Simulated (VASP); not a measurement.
Set up this calculation in VASP 6.6.1, as the native input.

* Task: single point
* Functional: PBE
* Potentials or basis: VASP PAW PBE potentials, release 64 (Na_pv, F)
* Cutoff: 520 eV
* k mesh: 2 × 2 × 2
* Occupations: gaussian, width 0.15 eV
* Spin: no spin polarisation
* Dipole correction: no
* Further INCAR settings: LREAL = Auto; ALGO = Normal; EDIFF = 1e-06; NBANDS = 74

The structure of Na16F (a cell with a defect) lies in POSCAR:

```
Na16F
1.0
    8.4600000000      0.0000000000      0.0000000000
    0.0000000000      8.4600000000      0.0000000000
    0.0000000000      0.0000000000      8.4600000000
Na F
16 1
Direct
    0.0000309693      0.0292478723      0.0490546099
    0.5000765957     -0.0189450355      0.0029010638
    0.0001524823      0.5029444444     -0.0030345154
    0.0001962175      0.0236829787      0.4762211584
    0.2667328605      0.2539613475      0.2459403073
    0.5001024823      0.5118189125     -0.0119362884
    0.5000838061     -0.0036686761      0.5035572104
    0.7337423168      0.2539296690      0.2459353428
    0.0000663121      0.4509008274      0.4707166667
    0.2567809693      0.7368332151      0.2584706856
    0.2567764775      0.2414319149      0.7630404255
    0.5000839243      0.4970157210      0.5188650118
    0.7434472813      0.7368405437      0.2584994090
    0.7434514184      0.2414063830      0.7630158392
    0.2357086288      0.7578882979      0.7420388889
    0.7645013002      0.7579054374      0.7420159574
    0.0001847518      0.2154639480      0.2844095745
```

One way to write it, as run:

INCAR

```
ALGO = Normal ; EDIFF = 1E-6
ENCUT = 520 ; GGA = PE
ISIF = 2 ; ISMEAR = 0
LASPH = T ; LCHARG = F
LREAL = Auto ; LWAVE = F
NBANDS = 74 ; NELM = 100
PREC = Accurate ; SIGMA = 0.15
```

KPOINTS

```
k-points
0
Gamma
  2 2 2
```

Potentials or basis: VASP PAW PBE potentials, release 64 (Na_pv, F).

Run with:

```bash
$ cat potpaw_PBE.64/Na_pv/POTCAR potpaw_PBE.64/F/POTCAR > POTCAR
$ mpirun -np 1 vasp_std > vasp.out
```

It gave:

```
Pressure               : -0.2 GPa
Largest force          : 0.007 eV/Å
Band gap on the k mesh : zero (an odd number of electrons rules out a gap without spin polarisation)
```

Caveat: the k points lie up to 0.37 Å⁻¹ apart, too coarse for converged energies and pressures of a metal.

Wall time 9.8 min on 1 thread of Intel Xeon 8481C (shared host), peak memory 0.65 GiB.
